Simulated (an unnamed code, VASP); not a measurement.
## One calculation of TaMoW, two programs

File INCAR:

```
SYSTEM = TaMoW
PREC = Accurate
ENCUT = 500
EDIFF = 1E-6
ISMEAR = 0
SIGMA = 0.05
LREAL = .FALSE.
LASPH = .TRUE.
NELM = 120
ALGO = Normal
ISIF = 2
LWAVE = .FALSE.
LCHARG = .FALSE.
NBANDS = 26
GGA_COMPAT = .FALSE.
```

The input KPOINTS:

```
regular mesh
0
G
  14 14 14
  0 0 0
```

POSCAR

```
TaMoW
1.0
    1.6019480500      2.2860542900      0.0000000000
    1.6019480500     -2.2860542900      0.0000000000
   -1.6019480500      0.0000000000     -6.7468517900
Ta Mo W
1 1 1
Direct
    0.6663079400      0.6663079400      0.3326158800
    0.9975992700      0.9975992700      0.9951985400
    0.3360937800      0.3360937800      0.6721875600
```

Input for the unnamed code:

```yaml
crystal:
  lattice:
    - [1.60194805, 2.28605429, 0.0]
    - [1.60194805, -2.28605429, 0.0]
    - [-1.60194805, 0.0, -6.74685179]
  atoms:
    - { symbol: Ta, position: [0.66630794, 0.66630794, 0.33261588] }
    - { symbol: Mo, position: [0.99759927, 0.99759927, 0.99519854] }
    - { symbol: W, position: [0.33609378, 0.33609378, 0.67218756] }
basis:
  ecutwfc: 420
  fft_grid_basis: typed
kpoints:
  mp_grid: { grid: [14, 14, 14] }
hamiltonian:
  xc: lda
  pseudopotentials: { kind: paw }
scf:
  occupations: { method: gaussian, width: 0.05 }
  n_extra_bands: 6
output:
  forces: true
  stress: false
  eigenvalues: true
  bader: false
  write_density: false
  volumetric_format: npy
  band_densities:
    - { e_range: [-0.25, 0.25] }
    - { e_range: [-1.2, 0.0] }
    - { e_range: [-8.21, -5.46] }
    - { e_range: [-5.46, -2.73] }
  dos:
    e_range: [-30, 8]
    de: 0.02
    method: { smearing: { sigma: 0.03, scheme: gaussian } }
    projected: { site_lists: { Mo: [Mo], Ta: [Ta], W: [W] } }
checkpoint:
  read: start.run
  write: ck
  compress: false
  write_wavefunctions: false
  write_every: 100000
```

Alike in both runs: task single point; functional LDA; k mesh 14 × 14 × 14; occupations gaussian, width 0.05 eV; no spin polarisation.

|  | VASP | unnamed code |
| --- | --- | --- |
| version | VASP 6.6.1 | unnamed code |
| potentials or method | VASP PAW LDA potentials, release 64 (Ta_pv, Mo_sv, W_sv), cutoff 500 eV | scalar-relativistic, plane waves, PAW |
| valence electrons in the cell | 39 | 41 |

|  | VASP | unnamed code | unnamed code less VASP |
| --- | --- | --- | --- |
| gap on the k mesh at the Fermi level (eV) | none | none | - |
| rms of the force components (eV/Å) | 0.006 | 0.014 | +0.0077 |

LDA's correlation is that of Perdew and Zunger in VASP and of Perdew and Wang (1992) in the unnamed code. Atom by atom the forces differ by 0.008 eV/Å (rms over components). A gap of «none» marks a metal or a gap that the smearing closes. VASP's potentials hold 39 valence electrons a cell and the unnamed code's 41, so a difference there can come from the potentials and not from the codes.

Spin-orbit coupling is off throughout.

Time and hardware:

|  | unnamed code | VASP |
| --- | --- | --- |
| wall time | 81 s | not given |
| run on | 1 thread | 1 core |
| processor | Arm Neoverse N1 | virtual AMD Turin |
| launch command | `dft run input.yaml --threads 1 --pin off --max-ram 2560MiB --backend cpu --events-out ev --progress --plain --runs-dir out` | `mpirun -np 1 vasp_std > vasp.out` |

Each time is that of a single run on a host shared with other jobs, which can slow it. A run may also have computed things that aren't shown. The unnamed code was a development build.
